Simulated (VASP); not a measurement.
# B18HN17 (a cell with a defect) in VASP: a series of runs

The runs below take B18HN17 (a cell with a defect) through single point, with PBE, LDA.

Everything below comes from runs of VASP 6.6.1. Logs are shortened: lines on timing, memory, paths and dates and some standing lists are left out, and cuts for length are marked.

### Step 1. The cell of the first run

The cell holds a defect, 36 atoms: a = 7.465 Å, b = 7.465 Å, c = 6.495 Å, α = 90.00°, β = 90.00°, γ = 120.00°.

### Step 2. Single point, PBE

Input file INCAR:

```
ALGO     = Normal         # electronic algorithm
EDIFF    = 1E-6           # SCF threshold, eV
ENCUT    = 520            # plane-wave cutoff, eV
GGA      = PE             # functional
GGA_COMPAT= F            
ISIF     = 2              # what is computed and relaxed
ISMEAR   = 0              # smearing method
LASPH    = T              # aspherical terms in the spheres
LCHARG   = F              # write CHGCAR
LREAL    = Auto         
LWAVE    = F              # write WAVECAR
NBANDS   = 94             # bands
NELM     = 120            # most SCF steps
PREC     = Accurate       # precision mode
SIGMA    = 0.01           # smearing width, eV
```

Input file KPOINTS:

```
Automatic mesh
0
Gamma
  1 1 1
  0.25 0.25 0.25
```

Input file POSCAR:

```
B18HN17
1.0
    7.4650312844      0.0000000000      0.0000000000
   -3.7325156422      6.4649067324      0.0000000000
    0.0000000000      0.0000000000      6.4954828762
B N H
18 17 1
Direct
    0.1270763968      0.2409784158      0.2449015023
    0.2131155861      0.0996911030      0.7585238283
    0.1202646450      0.5693965300      0.2245061407
    0.2130024611      0.4330773157      0.7472626702
    0.1191293083      0.9028921358      0.2380853539
    0.2128738311      0.7664232079      0.7449763760
    0.4470401369      0.2226601309      0.3178599886
    0.5459513583      0.0997926357      0.7584527414
    0.4792432740      0.5767476557      0.2072828078
    0.5458462616      0.4323787104      0.7595225797
    0.4533571756      0.9026957576      0.2379512210
    0.5463547986      0.7665226688      0.7435229342
    0.7852320581      0.2415219908      0.2415484718
    0.8797597643      0.1001610101      0.7451908361
    0.7685816144      0.5769590143      0.2036927836
    0.8794997597      0.4331312934      0.7472293220
    0.7927069121      0.9142231052      0.2265255314
    0.8796662174      0.7665640918      0.7443587228
    0.1023708129      0.2105928239      0.7505086143
    0.2296672180      0.1228396768      0.2704467663
    0.1021143057      0.5436776026      0.7413590881
    0.2457432934      0.4634022628      0.2223724905
    0.1022210248      0.8771603859      0.7470345478
    0.2300110382      0.7910070539      0.2345985804
    0.4348989090      0.2095536292      0.7754869789
    0.5631361652      0.1244065897      0.2603924889
    0.4356530404      0.5438203274      0.7485672354
    0.4354712861      0.8772102070      0.7464715948
    0.5694849230      0.7966193384      0.2233004305
    0.7686942052      0.2106691443      0.7494923008
    0.9025270313      0.1355851491      0.2393192716
    0.7687374606      0.5439602374      0.7493134541
    0.8871043816      0.4636982505      0.2219229701
    0.7690042978      0.8775083570      0.7411434434
    0.8976136328      0.7972726904      0.2141105759
    0.5171277874      0.3611003387      0.4372376447
```

Potentials or basis: VASP PAW PBE potentials, release 64 (B, N, H).

On the command line:

```sh
cat potpaw_PBE.64/B/POTCAR potpaw_PBE.64/N/POTCAR potpaw_PBE.64/H/POTCAR > POTCAR
mpirun -np 1 vasp_std > vasp.out
```

OUTCAR:

```text
EDIFF = 1E-6
   ENCUT = 520
   GGA = PE
   ISIF = 2
   ISMEAR = 0
   LASPH = T
   LREAL = Auto
   NELM = 120
   PREC = Accurate

 ion  position               nearest neighbor table
   1  0.127  0.241  0.245-  20 1.44  22 1.45  31 1.45
   2  0.213  0.100  0.759-  19 1.43  25 1.44  23 1.44
   3  0.120  0.569  0.225-  24 1.43  22 1.50  33 1.51
   4  0.213  0.433  0.747-  21 1.43  19 1.44  27 1.44
   5  0.119  0.903  0.238-  20 1.44  24 1.44  35 1.44
   6  0.213  0.766  0.745-  23 1.43  28 1.44  21 1.44
[... 27 lines left out ...]
  34  0.769  0.878  0.741-  18 1.43  12 1.44  14 1.44
  35  0.898  0.797  0.214-  15 1.43  17 1.44   5 1.44
  36  0.517  0.361  0.437-   7 1.18

  LATTYP: Found a hexagonal cell.
 ALAT       =     7.4650312844
 C/A-ratio  =     0.8701213202

  Lattice vectors:

 A1 = (   7.4650312844,   0.0000000000,   0.0000000000)
 A2 = (  -3.7325156422,   6.4649067324,   0.0000000000)
 A3 = (   0.0000000000,   0.0000000000,   6.4954828762)

Analysis of symmetry for initial positions (statically):
=====================================================================
 Subroutine PRICEL returns:
 Original cell was already a primitive cell.

 Routine SETGRP: Setting up the symmetry group for a
 hexagonal supercell.

 Subroutine GETGRP returns: Found  1 space group operations
 (whereof  1 operations were pure point group operations)
 out of a pool of 24 trial point group operations.

The static configuration has the point symmetry C_1 .

Analysis of symmetry for dynamics (positions and initial velocities):
=====================================================================
 Subroutine PRICEL returns:
 Original cell was already a primitive cell.

 Routine SETGRP: Setting up the symmetry group for a
 hexagonal supercell.

 Subroutine GETGRP returns: Found  1 space group operations
 (whereof  1 operations were pure point group operations)
 out of a pool of 24 trial point group operations.

The dynamic configuration has the point symmetry C_1 .

 Subroutine INISYM returns: Found  1 space group operations
 (whereof  1 operations are pure point group operations),
 and found     1 'primitive' translations

----------------------------------------------------------------------------------------

                                     Primitive cell

  volume of cell :     313.4768

  direct lattice vectors                    reciprocal lattice vectors
     7.465031284  0.000000000  0.000000000     0.133957911  0.077340636  0.000000000
    -3.732515642  6.464906732  0.000000000     0.000000000  0.154681273  0.000000000
     0.000000000  0.000000000  6.495482876     0.000000000  0.000000000  0.153953142

  length of vectors
     7.465031284  7.465031284  6.495482876     0.154681273  0.154681273  0.153953142

  position of ions in fractional coordinates (direct lattice)
     0.127076397  0.240978416  0.244901502
     0.213115586  0.099691103  0.758523828
     0.120264645  0.569396530  0.224506141
     0.213002461  0.433077316  0.747262670
     0.119129308  0.902892136  0.238085354
     0.212873831  0.766423208  0.744976376
[... 28 lines left out ...]
     0.897613633  0.797272690  0.214110576
     0.517127787  0.361100339  0.437237645

  ion indices of the primitive-cell ions
   primitive index   ion index
                 1           1
                 2           2
                 3           3
                 4           4
                 5           5
                 6           6
[... 28 lines left out ...]
                35          35
                36          36

----------------------------------------------------------------------------------------

 KPOINTS: Automatic mesh

Automatic generation of k-mesh.
 Grid dimensions read from file:
 generate k-points for:    1    1    1

 Generating k-lattice:

  Cartesian coordinates                     Fractional coordinates (reciprocal lattice)
     0.133957911  0.077340636  0.000000000     1.000000000 -0.000000000  0.000000000
     0.000000000  0.154681273  0.000000000     0.000000000  1.000000000  0.000000000
     0.000000000  0.000000000  0.153953142     0.000000000  0.000000000  1.000000000

  Length of vectors
     0.154681273  0.154681273  0.153953142

  Shift w.r.t. Gamma in fractional coordinates (k-lattice)
     0.250000000  0.250000000  0.250000000

 Subroutine IBZKPT returns following result:
 ===========================================

 Found      6 irreducible k-points:

 Following reciprocal coordinates:
            Coordinates               Weight
  0.250000  0.250000  0.250000      2.000000
 -0.250000  0.500000  0.250000      2.000000
  0.500000  0.250000  0.250000      2.000000
 -0.250000 -0.250000  0.250000      2.000000
  0.250000  0.500000  0.250000      2.000000
  0.500000 -0.250000  0.250000      2.000000
   k-points           NKPTS =      6   k-points in BZ     NKDIM =      6   number of bands    NBANDS=     94
   number of dos      NEDOS =    301   number of ions     NIONS =     36
   total plane-waves  NPLWV = 150528
   dimension x,y,z NGX =    56 NGY =   56 NGZ =   48
   dimension x,y,z NGXF=   112 NGYF=  112 NGZF=   96
   ions per type =              18  17   1
   NGX,Y,Z   is equivalent  to a cutoff of  12.47, 12.47, 12.29 a.u.
   NGXF,Y,Z  is equivalent  to a cutoff of  24.94, 24.94, 24.57 a.u.
 SYSTEM =  unknown system
   PREC   = accura    normal or accurate (medium, high low for compatibility)
   ISTART =      0    job   : 0-new  1-cont  2-samecut
   ICHARG =      2    charge: 1-file 2-atom 10-const
   ISPIN  =      1    spin polarized calculation?
   LNONCOLLINEAR =      F non collinear calculations
   LSORBIT =      F    spin-orbit coupling
   LASPH  =      T    aspherical Exc in radial PAW
   ENCUT  =  520.0 eV  38.22 Ry    6.18 a.u.  13.88 13.88 12.08*2*pi/ulx,y,z
   NELM   =    120;   NELMIN=  2; NELMDL= -5     # of ELM steps
   EDIFF  = 0.1E-05   stopping-criterion for ELM
   LREAL  =      T    real-space projection
   EDIFFG = 0.1E-04   stopping-criterion for IOM
   NSW    =      0    number of steps for IOM
   IBRION =     -1    ionic relax: 0-MD 1-quasi-New 2-CG
   NFREE  =      0    steps in history (QN), initial steepest desc. (CG)
   ISIF   =      2    stress and relaxation
   ISYM   =      2    0-nonsym 1-usesym 2-fastsym
   POTIM  = 0.5000    time-step for ionic-motion
   TEBEG  =    0.0;   TEEND  =   0.0 temperature during run
   PSTRESS=    0.0 pullay stress
   NELECT =     140.0000    total number of electrons
   NUPDOWN=      -1.0000    fix difference up-down
   EMIN   =  10.00;   EMAX   =-10.00  energy-range for DOS
   EFERMI =   0.00;   METHOD = LEGACY
   ISMEAR =     0;   SIGMA  =   0.01  broadening in eV -4-tet -1-fermi 0-gaus
   EFERMI_NEDOS =   21; number of points for ismear=-14 and -15
   IALGO  =     38    algorithm
   IMIX   =      4    mixing-type and parameters
     AMIX     =   0.40;   BMIX     =  1.00
     AMIX_MAG =   1.60;   BMIX_MAG =  1.00
  volume/ion in A,a.u.               =       8.71        58.76
  Fermi-wavevector in a.u.,A,eV,Ry     =   1.251360  2.364728 21.305401  1.565903
  Thomas-Fermi vector in A             =   2.385311
   LORBIT       =      0    0 simple, 1 ext, 2 COOP (PROOUT), +10 PAW based schemes
   GGA     = PE    functional components
   LHFCALC =     F    Hartree Fock is set to
   AEXX    =    0.0000 exact exchange contribution
   IVDW    =     0    specifies the selected vdW correction
   LEPSILON=     F    determine dielectric tensor
   LRPA    =     F    only Hartree local field effects (RPA)
 non-spin polarized calculation
 Gauss-broadening in eV      SIGMA  =   0.01
  energy-cutoff  :      520.00
  volume of cell :      313.48
 maximum number of plane-waves:      8452
   NGX = 27   NGY = 27   NGZ = 25

 number of electron     140.0000005 magnetization

 Free energy of the ion-electron system (eV)
  ---------------------------------------------------
  ext. energy  EPLUGINS =         0.00000000
  ---------------------------------------------------
  free energy    TOTEN  =      -304.95892614 eV

  energy without entropy =     -304.95892614  energy(sigma->0) =     -304.95892614

 E-fermi :   2.8669     XC(G=0): -10.2193

 val. band max:        2.8098563575   @ k =   0.5000   0.2500   0.2500
 cond. band min:       6.1643556788   @ k =  -0.2500   0.5000   0.2500
 fundamental gap:      3.3544993213
 Fermi energy:         2.8668905762

 k-point     1 :       0.2500    0.2500    0.2500
  band No.  band energies     occupation
      1     -15.0215      2.00000
      2     -14.7772      2.00000
      3     -14.5095      2.00000
      4     -14.4446      2.00000
      5     -14.2509      2.00000
      6     -13.9565      2.00000
[... 74 lines left out ...]
     81       9.0544      0.00000
     82       9.2036      0.00000

 k-point     2 :      -0.2500    0.5000    0.2500
  band No.  band energies     occupation
      1     -15.0219      2.00000
      2     -14.7752      2.00000
      3     -14.5127      2.00000
      4     -14.4439      2.00000
      5     -14.2573      2.00000
      6     -13.9500      2.00000
[... 74 lines left out ...]
     81       9.0804      0.00000
     82       9.2159      0.00000

 k-point     3 :       0.5000    0.2500    0.2500
  band No.  band energies     occupation
      1     -15.0168      2.00000
      2     -14.7120      2.00000
      3     -14.5674      2.00000
      4     -14.4572      2.00000
      5     -14.3344      2.00000
      6     -13.8754      2.00000
[... 74 lines left out ...]
     81       8.8208      0.00000
     82       9.2262      0.00000

 k-point     4 :      -0.2500   -0.2500    0.2500
  band No.  band energies     occupation
      1     -15.0282      2.00000
      2     -14.7605      2.00000
      3     -14.5090      2.00000
      4     -14.4564      2.00000
      5     -14.2514      2.00000
      6     -13.9565      2.00000
[... 74 lines left out ...]
     81       9.0357      0.00000
     82       9.1485      0.00000

 k-point     5 :       0.2500    0.5000    0.2500
  band No.  band energies     occupation
      1     -15.0283      2.00000
      2     -14.7594      2.00000
      3     -14.5130      2.00000
      4     -14.4545      2.00000
      5     -14.2577      2.00000
      6     -13.9498      2.00000
[... 74 lines left out ...]
     81       9.0544      0.00000
     82       9.1766      0.00000

 k-point     6 :       0.5000   -0.2500    0.2500
  band No.  band energies     occupation
      1     -15.0163      2.00000
      2     -14.7138      2.00000
      3     -14.5662      2.00000
      4     -14.4568      2.00000
      5     -14.3345      2.00000
      6     -13.8755      2.00000
[... 74 lines left out ...]
     81       8.8213      0.00000
     82       9.1926      0.00000
 [bands above 82 left out]

------------------------ aborting loop because EDIFF is reached ----------------------------------------

  FORCE on cell =-STRESS in cart. coord.  units (eV):
  Direction    XX          YY          ZZ          XY          YZ          ZX
  --------------------------------------------------------------------------------------
  -------------------------------------------------------------------------------------
  Total        0.5612831     19.2809163      9.7446260     -0.4397422     -0.6804125     -0.0502349
  in kB        2.8687137     98.5446186     49.8047104     -2.2475193     -3.4775831     -0.2567503
  external PRESSURE =      50.4060142 kB  Pullay stress =       0.0000000 kB

 VOLUME and BASIS-vectors are now :
 -----------------------------------------------------------------------------
  energy-cutoff  :      520.00
  volume of cell :      313.48
      direct lattice vectors                 reciprocal lattice vectors
     7.465031284  0.000000000  0.000000000     0.133957911  0.077340636  0.000000000
    -3.732515642  6.464906732  0.000000000     0.000000000  0.154681273  0.000000000
     0.000000000  0.000000000  6.495482876     0.000000000  0.000000000  0.153953142

 POSITION                                       TOTAL-FORCE (eV/Angst)
 -----------------------------------------------------------------------------------
      0.04917      1.55790      1.59075        -0.197781      0.099530     -0.024333
      1.21882      0.64449      4.92698         0.179075     -0.102425      0.005423
     -1.22750      3.68110      1.45828        -0.215154     -0.032346     -0.003121
     -0.02640      2.79980      4.85383         0.182445     -0.104929      0.012193
     -2.48076      5.83711      1.54648        -0.007201      0.021534     -0.012674
     -1.27158      4.95485      4.83898         0.194428     -0.106431     -0.009395
[... 28 lines left out ...]
      3.72488      5.15429      1.39075         0.006403     -0.028673      0.143085
      2.51256      2.33448      2.84007         0.034417     -0.018696      0.031440
 -----------------------------------------------------------------------------------
    total drift:                               -0.001063     -0.004612     -0.006712

  FREE ENERGIE OF THE ION-ELECTRON SYSTEM (eV)
  ---------------------------------------------------
  free  energy   TOTEN  =      -304.9589261400 eV

  energy  without entropy=     -304.9589261400  energy(sigma->0) =     -304.95892614
```

Wall time 5.4 min (1 thread of Intel Xeon 8481C, shared host); peak memory 0.43 GiB.

Results:

```yaml
Free_energy: -304.9589 eV
Pressure: 5.0 GPa
Largest_force: 0.268 eV/Å
Band_gap_on_the_k_mesh: 3.35 eV
```

Forces in eV/Å, atoms in the order of the input:
```
B   -0.198  0.100 -0.024
B    0.179 -0.102  0.005
B   -0.215 -0.032 -0.003
B    0.182 -0.105  0.012
B   -0.007  0.022 -0.013
B    0.194 -0.106 -0.009
B   -0.061  0.113  0.043
B    0.170 -0.113 -0.015
B   -0.057 -0.064 -0.022
B    0.179 -0.098  0.021
B   -0.083  0.134  0.030
B    0.173 -0.115 -0.006
B   -0.211  0.041 -0.005
B    0.182 -0.116  0.002
B   -0.101 -0.055 -0.001
B    0.181 -0.097 -0.007
B   -0.236  0.078  0.015
B    0.163 -0.103 -0.009
N   -0.183  0.110 -0.019
N    0.010  0.004 -0.168
N   -0.185  0.109 -0.001
N    0.195 -0.010  0.029
N   -0.175  0.104 -0.001
N    0.171 -0.070 -0.016
N   -0.155  0.095  0.015
N    0.113 -0.160  0.061
N   -0.177  0.127 -0.013
N   -0.174  0.107  0.021
N    0.156 -0.038 -0.119
N   -0.186  0.103  0.015
N    0.248 -0.095  0.036
N   -0.170  0.095 -0.002
N    0.207  0.079 -0.031
N   -0.171  0.108  0.002
N    0.006 -0.029  0.143
H    0.034 -0.019  0.031
```

Stress tensor (GPa, compression positive):
```
 0.29 -0.22 -0.03
-0.22  9.85 -0.35
-0.03 -0.35  4.98
```

[end of part 1 of 2]
